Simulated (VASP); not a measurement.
# Ti3AlB3 (P-62m) in VASP: single point with PBE

Aim: the single point of Ti3AlB3 with PBE.

Program: VASP 6.6.1. These are calculated values, not measurements. Logs are shortened: lines on timing, memory, paths and dates and some standing lists are left out, and cuts for length are marked.

**1. The cell of the first run**

It takes space group P-62m (No. 189, hexagonal). Conventional cell: a = 6.198 Å, b = 6.198 Å, c = 4.714 Å, α = 90.00°, β = 90.00°, γ = 120.00°. Within 2.8 Å of Ti (site symmetry -6) lie 3 B at 2.10 Å. Within 3.1 Å of Ti (site symmetry -62m) lie 2 Al at 2.36 Å and 6 B at 3.09 Å. Within 2.7 Å of Al (site symmetry -62m) lie 3 B at 2.00 Å and 2 Ti at 2.36 Å. Within 2.7 Å of B (site symmetry m2m) lie 1 Al at 2.00 Å and 2 Ti at 2.10 Å.

The cell was generated, and may not be a known phase.

**2. Single point, PBE**

File INCAR:

```
SYSTEM = Ti3AlB3
  ALGO = Normal
  EDIFF = 1E-6
  ENCUT = 500
  GGA = PE
  GGA_COMPAT = .False.
  ISIF = 2
  ISMEAR = 0
  LASPH = .True.
  LCHARG = .True.
  LELF = .True.
  LREAL = .False.
  LVHAR = .True.
  LWAVE = .False.
  NBANDS = 33
  NELM = 120
  PREC = Accurate
  SIGMA = 0.2
```

File KPOINTS:

```
k-points
0
Gamma
  4 4 4
  0 0 0
```

File POSCAR:

```
Ti3AlB3
1.0
    6.1977962179      0.0000000035      0.0000000000
   -3.0988981120      5.3674489704      0.0000000000
    0.0000000000      0.0000000000      4.7137995089
Ti Al B
3 1 3
Direct
    0.3333333333      0.6666666667      0.0000000000
    0.6666666667      0.3333333333      0.0000000000
    0.0000000000      0.0000000000      0.5000000000
    0.0000000000      0.0000000000      0.0000000000
    0.6766394280      0.0000000000      0.0000000000
    0.0000000000      0.6766394280      0.0000000000
    0.3233605720      0.3233605720      0.0000000000
```

Potentials or basis: VASP PAW PBE potentials, release 64 (Ti_sv, Al, B).

The run is started by

```
$ cat potpaw_PBE.64/Ti_sv/POTCAR potpaw_PBE.64/Al/POTCAR potpaw_PBE.64/B/POTCAR > POTCAR
$ mpirun -np 1 vasp_std > vasp.out
```

OUTCAR:

```text
SYSTEM = Ti3AlB3
   EDIFF = 1E-6
   ENCUT = 500
   GGA = PE
   ISIF = 2
   ISMEAR = 0
   LASPH = .True.
   LREAL = .False.
   NELM = 120
   PREC = Accurate

 ion  position               nearest neighbor table
   1  0.333  0.667  0.000-   6 2.10   5 2.10   7 2.10
   2  0.667  0.333  0.000-   5 2.10   6 2.10   7 2.10
   3  0.000  0.000  0.500-   4 2.36   4 2.36
   4  0.000  0.000  0.000-   7 2.00   6 2.00   5 2.00   3 2.36   3 2.36
   5  0.677  0.000  0.000-   4 2.00   2 2.10   1 2.10
   6  0.000  0.677  0.000-   4 2.00   1 2.10   2 2.10
   7  0.323  0.323  0.000-   4 2.00   1 2.10   2 2.10

  LATTYP: Found a hexagonal cell.
 ALAT       =     6.1977962179
 C/A-ratio  =     0.7605605837

  Lattice vectors:

 A1 = (   6.1977962179,   0.0000000035,   0.0000000000)
 A2 = (  -3.0988981120,   5.3674489704,   0.0000000000)
 A3 = (   0.0000000000,   0.0000000000,   4.7137995089)

Analysis of symmetry for initial positions (statically):
=====================================================================
 Subroutine PRICEL returns:
 Original cell was already a primitive cell.

 Routine SETGRP: Setting up the symmetry group for a
 hexagonal supercell.

 Subroutine GETGRP returns: Found 12 space group operations
 (whereof 12 operations were pure point group operations)
 out of a pool of 24 trial point group operations.

The static configuration has the point symmetry D_3h.

Analysis of symmetry for dynamics (positions and initial velocities):
=====================================================================
 Subroutine PRICEL returns:
 Original cell was already a primitive cell.

 Routine SETGRP: Setting up the symmetry group for a
 hexagonal supercell.

 Subroutine GETGRP returns: Found 12 space group operations
 (whereof 12 operations were pure point group operations)
 out of a pool of 24 trial point group operations.

The dynamic configuration has the point symmetry D_3h.

 Subroutine INISYM returns: Found 12 space group operations
 (whereof 12 operations are pure point group operations),
 and found     1 'primitive' translations

----------------------------------------------------------------------------------------

                                     Primitive cell

  volume of cell :     156.8109

[... 86 lines left out ...]
   LREAL  =      F    real-space projection
   EDIFFG = 0.1E-04   stopping-criterion for IOM
   NSW    =      0    number of steps for IOM
   IBRION =     -1    ionic relax: 0-MD 1-quasi-New 2-CG
   NFREE  =      0    steps in history (QN), initial steepest desc. (CG)
   ISIF   =      2    stress and relaxation
   ISYM   =      2    0-nonsym 1-usesym 2-fastsym
   POTIM  = 0.5000    time-step for ionic-motion
   TEBEG  =    0.0;   TEEND  =   0.0 temperature during run
   PSTRESS=    0.0 pullay stress
   NELECT =      48.0000    total number of electrons
   NUPDOWN=      -1.0000    fix difference up-down
   EMIN   =  10.00;   EMAX   =-10.00  energy-range for DOS
   EFERMI =   0.00;   METHOD = LEGACY
   ISMEAR =     0;   SIGMA  =   0.20  broadening in eV -4-tet -1-fermi 0-gaus
   EFERMI_NEDOS =   21; number of points for ismear=-14 and -15
   IALGO  =     38    algorithm
   IMIX   =      4    mixing-type and parameters
     AMIX     =   0.40;   BMIX     =  1.00
     AMIX_MAG =   1.60;   BMIX_MAG =  1.00
  volume/ion in A,a.u.               =      22.40       151.17
  Fermi-wavevector in a.u.,A,eV,Ry     =   1.103307  2.084948 16.562193  1.217287
  Thomas-Fermi vector in A             =   2.239763
   LORBIT       =      0    0 simple, 1 ext, 2 COOP (PROOUT), +10 PAW based schemes
   GGA     = PE    functional components
   LHFCALC =     F    Hartree Fock is set to
   AEXX    =    0.0000 exact exchange contribution
   IVDW    =     0    specifies the selected vdW correction
   LEPSILON=     F    determine dielectric tensor
   LRPA    =     F    only Hartree local field effects (RPA)
 non-spin polarized calculation
 Gauss-broadening in eV      SIGMA  =   0.20
  energy-cutoff  :      500.00
  volume of cell :      156.81
 maximum number of plane-waves:      4013
 NGX is ok and might be reduce to    48

 number of electron      47.9999989 magnetization

 Free energy of the ion-electron system (eV)
  ---------------------------------------------------
  ext. energy  EPLUGINS =         0.00000000
  ---------------------------------------------------
  free energy    TOTEN  =       -36.88597822 eV

  energy without entropy =      -36.73018344  energy(sigma->0) =      -36.80808083

 E-fermi :   2.6610     XC(G=0):  -8.5113

 val. band max:        2.6520536511   @ k =   0.2500  -0.0000   0.5000
 cond. band min:       2.7065611271   @ k =   0.5000  -0.0000   0.0000
 fundamental gap:      0.0545074760
 Fermi energy:         2.6610214088

 k-point     1 :       0.0000    0.0000    0.0000
  band No.  band energies     occupation
      1     -54.8881      2.00000
      2     -54.2517      2.00000
      3     -54.2474      2.00000
      4     -31.3588      2.00000
      5     -31.3588      2.00000
      6     -30.8704      2.00000
[... 421 lines left out ...]
     32       4.2349      0.00000
     33       4.2914      0.00000

------------------------ aborting loop because EDIFF is reached ----------------------------------------

  FORCE on cell =-STRESS in cart. coord.  units (eV):
  Direction    XX          YY          ZZ          XY          YZ          ZX
  --------------------------------------------------------------------------------------
  -------------------------------------------------------------------------------------
  Total       -0.0668870     -0.0668870     -0.2430773      0.0000000     -0.0000000      0.0000000
  in kB       -0.6834014     -0.6834014     -2.4835825      0.0000000     -0.0000000      0.0000000
  external PRESSURE =      -1.2834618 kB  Pullay stress =       0.0000000 kB

 VOLUME and BASIS-vectors are now :
 -----------------------------------------------------------------------------
  energy-cutoff  :      500.00
  volume of cell :      156.81
      direct lattice vectors                 reciprocal lattice vectors
     6.197796218  0.000000003  0.000000000     0.161347673  0.093154123  0.000000000
    -3.098898112  5.367448970  0.000000000    -0.000000000  0.186308245  0.000000000
     0.000000000  0.000000000  4.713799509     0.000000000  0.000000000  0.212143091

 POSITION                                       TOTAL-FORCE (eV/Angst)
 -----------------------------------------------------------------------------------
     -0.00000      3.57830      0.00000         0.000000     -0.000000      0.000000
      3.09890      1.78915      0.00000         0.000000     -0.000000      0.000000
      0.00000      0.00000      2.35690         0.000000     -0.000000      0.000000
      0.00000      0.00000      0.00000         0.000000     -0.000000      0.000000
      4.19367      0.00000      0.00000         0.010570      0.000000      0.000000
     -2.09684      3.63183      0.00000        -0.005285      0.009154     -0.000000
      1.00206      1.73562      0.00000        -0.005285     -0.009154      0.000000
 -----------------------------------------------------------------------------------
    total drift:                               -0.000007     -0.000012      0.000001

  FREE ENERGIE OF THE ION-ELECTRON SYSTEM (eV)
  ---------------------------------------------------
  free  energy   TOTEN  =       -36.8859782154 eV

  energy  without entropy=      -36.7301834429  energy(sigma->0) =      -36.80808083
```

OSZICAR:

```text
N       E                     dE             d eps       ncg     rms          rms(c)
DAV:   1     0.510849767579E+03    0.51085E+03   -0.22400E+04   792   0.140E+03
DAV:   2     0.185269230534E+02   -0.49232E+03   -0.47516E+03   825   0.441E+02
[... 11 lines left out ...]
DAV:  14    -0.368862079112E+02    0.20024E-02   -0.83888E-03  1020   0.603E-01    0.201E-01
DAV:  15    -0.368862325746E+02   -0.24663E-04   -0.37188E-03  1294   0.272E-01    0.170E-01
DAV:  16    -0.368860752320E+02    0.15734E-03   -0.15395E-03  1157   0.214E-01    0.107E-01
DAV:  17    -0.368859874140E+02    0.87818E-04   -0.57253E-04  1100   0.124E-01    0.274E-02
DAV:  18    -0.368859783922E+02    0.90217E-05   -0.50767E-05  1012   0.442E-02    0.127E-02
DAV:  19    -0.368859788324E+02   -0.44015E-06   -0.10482E-05  1166   0.158E-02    0.713E-03
DAV:  20    -0.368859782154E+02    0.61698E-06   -0.15815E-06   670   0.802E-03
   1 F= -.36885978E+02 E0= -.36808081E+02  d E =-.155795E+00
```

Wall time 87 s (1 thread of Intel Xeon 8481C, shared host); peak memory 0.29 GiB.

Results:

```yaml
Free_energy: -36.8860 eV
Pressure: -0.1 GPa
Largest_force: 0.011 eV/Å
Band_gap_on_the_k_mesh: zero (bands 24 and 25 overlap by 0.59 eV)
```

Forces on the atoms (eV/Å):
```
Ti   0.000  0.000  0.000
Ti   0.000  0.000  0.000
Ti   0.000  0.000  0.000
Al   0.000  0.000  0.000
B    0.011  0.000  0.000
B   -0.005  0.009  0.000
B   -0.005 -0.009  0.000
```

The gap in the log of VASP goes by the Fermi energy; the results here count the filled bands.